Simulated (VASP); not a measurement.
Input of a VASP 6.6.1 run:

Contents of INCAR:

```
PREC     = Accurate       # precision mode
ENCUT    = 600            # plane-wave cutoff, eV
EDIFF    = 1E-6           # SCF threshold, eV
ISMEAR   = 0              # smearing method
SIGMA    = 0.1            # smearing width, eV
LREAL    = False          # projectors in reciprocal space
LASPH    = True           # aspherical terms in the spheres
NELM     = 80             # most SCF steps
ALGO     = Normal         # electronic algorithm
ISIF     = 3              # what is computed and relaxed
LWAVE    = False          # write WAVECAR
LCHARG   = False          # write CHGCAR
GGA      = PE             # functional
IBRION   = 2              # ionic algorithm
NSW      = 100            # ionic steps
EDIFFG   = -0.01          # ionic threshold
```

KPOINTS

```
regular mesh
0
Gamma
  24 24 24
```

Contents of POSCAR:

```
Mo
1.0
   -1.5795995360      1.5795995360      1.5795995360
    1.5795995360     -1.5795995360      1.5795995360
    1.5795995360      1.5795995360     -1.5795995360
Mo
1
Direct
    0.0000000000      0.0000000000      0.0000000000
```

Potentials or basis: VASP PAW PBE potentials, release 64 (Mo_sv).

Launch:

```sh
$ cat potpaw_PBE.64/Mo_sv/POTCAR > POTCAR
$ mpirun -np 1 vasp_std > vasp.out
```

**Question.** Estimate the relaxed cell.

**Answer.** a = 2.739 Å, b = 2.739 Å, c = 2.739 Å, α = 109.47°, β = 109.47°, γ = 109.47°.

**Question.** What does it give for the relaxed volume?

**Answer.** 15.81 Å³/atom.

Final structure:
```
Mo
1.0
    -1.58121    1.58121    1.58121
     1.58121   -1.58121    1.58121
     1.58121    1.58121   -1.58121
Mo
1
Direct
  0.00000 0.00000 0.00000
```

Run time: the PBE cell relaxation behind this took 90 s of wall time on one MPI rank of Intel Xeon Platinum 8488C (Sapphire Rapids). The host was shared with other jobs.
